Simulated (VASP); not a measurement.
# EuS (Fm-3m) in VASP: a series of runs, part 2 of 2

VASP 6.6.1. Earlier steps stand in the parts before.

### 4 Vibrations by perturbation theory, PBEsol, collinear spin, ferromagnetic start

This run uses another cell than the first one, of 26.42 Å³/atom.

Contents of INCAR:

```
PREC = Accurate ; ENCUT = 600
EDIFF = 1E-8 ; ISMEAR = -1
SIGMA = 0.05 ; LREAL = False
LASPH = True ; NELM = 200
ALGO = Normal ; ISIF = 2
LWAVE = False ; LCHARG = True
ISPIN = 2 ; MAGMOM = 7 0
LORBIT = 11 ; LMAXMIX = 6
GGA = PS ; NBANDS = 22
IBRION = 8 ; NSW = 1
GGA_COMPAT = False
```

Contents of KPOINTS:

```
regular mesh
0
Gamma
  6 6 6
```

Contents of POSCAR:

```
EuS
1.0
    0.0000000000      2.9785000000      2.9785000000
    2.9785000000      0.0000000000      2.9785000000
    2.9785000000      2.9785000000      0.0000000000
Eu S
1 1
Direct
    0.0000000000      0.0000000000      0.0000000000
    0.5000000000      0.5000000000      0.5000000000
```

Potentials or basis: VASP PAW PBE potentials, release 64 (Eu, S).

Launch:

```sh
$ cat potpaw_PBE.64/Eu/POTCAR potpaw_PBE.64/S/POTCAR > POTCAR
$ mpirun -np 1 vasp_std > vasp.out
```

OUTCAR:

```text
PREC = Accurate
   ENCUT = 600
   EDIFF = 1E-8
   ISMEAR = -1
   LREAL = False
   LASPH = True
   NELM = 200
   ISIF = 2
   ISPIN = 2
   LORBIT = 11
   GGA = PS
   IBRION = 8
   NSW = 1

 ion  position               nearest neighbor table
   1  0.000  0.000  0.000-   2 2.98   2 2.98   2 2.98   2 2.98   2 2.98   2 2.98
   2  0.500  0.500  0.500-   1 2.98   1 2.98   1 2.98   1 2.98   1 2.98   1 2.98

  LATTYP: Found a face centered cubic cell.
 ALAT       =     5.9570000000

  Lattice vectors:

 A1 = (   0.0000000000,   2.9785000000,   2.9785000000)
 A2 = (   2.9785000000,   0.0000000000,   2.9785000000)
 A3 = (   2.9785000000,   2.9785000000,   0.0000000000)

Analysis of symmetry for initial positions (statically):
=====================================================================
 Subroutine PRICEL returns:
 Original cell was already a primitive cell.

 Routine SETGRP: Setting up the symmetry group for a
[... 1049 lines left out ...]
  z     0.00000     0.00000     0.00000     0.00000     0.00000     0.00000

 SECOND DERIVATIVES (NOT SYMMETRIZED)
 ------------------------------------
               1X          1Y          1Z          2X          2Y          2Z
  1X    -2.900182    0.000000    0.000000    2.900182    0.000000    0.000000
  1Y     0.000000   -2.900182    0.000000    0.000000    2.900182    0.000000
  1Z     0.000000    0.000000   -2.900182    0.000000    0.000000    2.900182
  2X     2.766754    0.000000    0.000000   -2.766754    0.000000    0.000000
  2Y     0.000000    2.766754    0.000000    0.000000   -2.766754    0.000000
  2Z     0.000000    0.000000    2.766754    0.000000    0.000000   -2.766754

 Eigenvectors and eigenvalues of the dynamical matrix
 ----------------------------------------------------

   1 f  =    5.074839 THz    31.886152 2PiTHz  169.278400 cm-1    20.987837 meV
             X         Y         Z           dx          dy          dz
      0.000000  0.000000  0.000000     0.000000    0.425647    0.000000
      2.978500  2.978500  2.978500     0.000000   -0.904889    0.000000
[... 21 lines left out ...]
   6 f/i=    0.046026 THz     0.289188 2PiTHz    1.535254 cm-1     0.190347 meV
             X         Y         Z           dx          dy          dz
      0.000000  0.000000  0.000000     0.000000   -0.904889    0.000000
      2.978500  2.978500  2.978500     0.000000   -0.425647    0.000000

--------------------------------------------------------------------------------------------------------

 ELASTIC MODULI CONTR FROM IONIC RELAXATION (kBar)
 Direction    XX          YY          ZZ          XY          YZ          ZX
 --------------------------------------------------------------------------------
 XX           0.0000      0.0000      0.0000      0.0000      0.0000      0.0000
 YY           0.0000      0.0000      0.0000      0.0000      0.0000      0.0000
 ZZ           0.0000      0.0000      0.0000      0.0000      0.0000      0.0000
 XY           0.0000      0.0000      0.0000      0.0000      0.0000      0.0000
 YZ           0.0000      0.0000      0.0000      0.0000      0.0000      0.0000
 ZX           0.0000      0.0000      0.0000      0.0000      0.0000      0.0000
 --------------------------------------------------------------------------------

 total charge

# of ion       s       p       d       f       tot
--------------------------------------------------
    1        2.023   5.723   0.313   6.639  14.699
    2        1.311   2.400   0.000   0.000   3.711
--------------------------------------------------
tot          3.334   8.124   0.313   6.639  18.410

 magnetization (x)

# of ion       s       p       d       f       tot
--------------------------------------------------
    1       -0.012  -0.101   0.092   6.608   6.588
    2       -0.007  -0.066   0.000   0.000  -0.073
--------------------------------------------------
tot         -0.019  -0.167   0.092   6.608   6.514
```

It took 16 min on 1 thread of Intel Xeon 8259CL, shared host; peak memory 0.42 GiB.

What came out:

```
Net moment                                              : 6.97 μB per cell
Site moments                                            : Eu +6.59; S -0.07 μB
Valence electrons inside the program's atomic spheres   : Eu 14.70; S 3.71
Highest phonon frequency at Γ, LO-TO splitting left out : 169 cm⁻¹
```

Phonon frequencies in cm⁻¹ (negative: imaginary):
| q point | frequencies |
| --- | --- |
| (0.000, 0.000, 0.000) | -2 -2 -2 169 169 169 |

Caveat: the cell stands under pressure or tension, which shifts response properties; the PAW data sets were made with another functional, which shifts forces and pressure a little; spin-orbit coupling is left out, which moves the levels of the heavy elements; a cell with one magnetic atom can't hold antiferromagnetic order, which such compounds often take; semilocal functionals describe open f shells poorly, which spoils levels, moments and volumes. The state reached can hang on the start; a lower one may exist.

### 5 The runs side by side

```tsv
task	level	U	cell	k mesh	cutoff (eV)	smearing	tolerance level	purpose	passes	dipole correction	gap on the mesh (eV)	pressure (GPa)	moment (μB)	relaxed volume (Å³/atom)
relaxation of cell and atoms	PBEsol+U	Eu f U = 6 eV	relaxed from a = 4.254 Å, angles 60.0°, 2 atoms	5 × 5 × 5	520	gaussian 0.03 eV	screening	cell	2	-	0.24	0.0	7.00	25.50
relaxation of cell and atoms	PBEsol+U	Eu f U = 6 eV	relaxed from a = 4.254 Å, angles 60.0°, 2 atoms	8 × 8 × 8	720	gaussian 0.03 eV	screening	cell	3	-	0.08	0.0	7.00	25.46
vibrations by perturbation theory	PBEsol	-	a = 4.212 Å, angles 60.0°, 2 atoms	6 × 6 × 6	600	fermi-dirac 0.05 eV	-	-	-	no	-	-	6.97	-
```

Alike in all rows: potentials or basis VASP PAW PBE potentials, release 64 (Eu, S); spin collinear, ferromagnetic start.

Caveats: the PAW data sets were made with another functional, which shifts forces and pressure a little; spin-orbit coupling is left out, which moves the levels of the heavy elements; a cell with one magnetic atom can't hold antiferromagnetic order, which such compounds often take; an odd mesh through Γ misses points on the zone boundary, where band edges can lie (at least some runs); the cell stands under pressure or tension, which shifts response properties (at least some runs); semilocal functionals describe open f shells poorly, which spoils levels, moments and volumes (at least some runs).

Absolute energies hang on the potentials; compare differences alone.
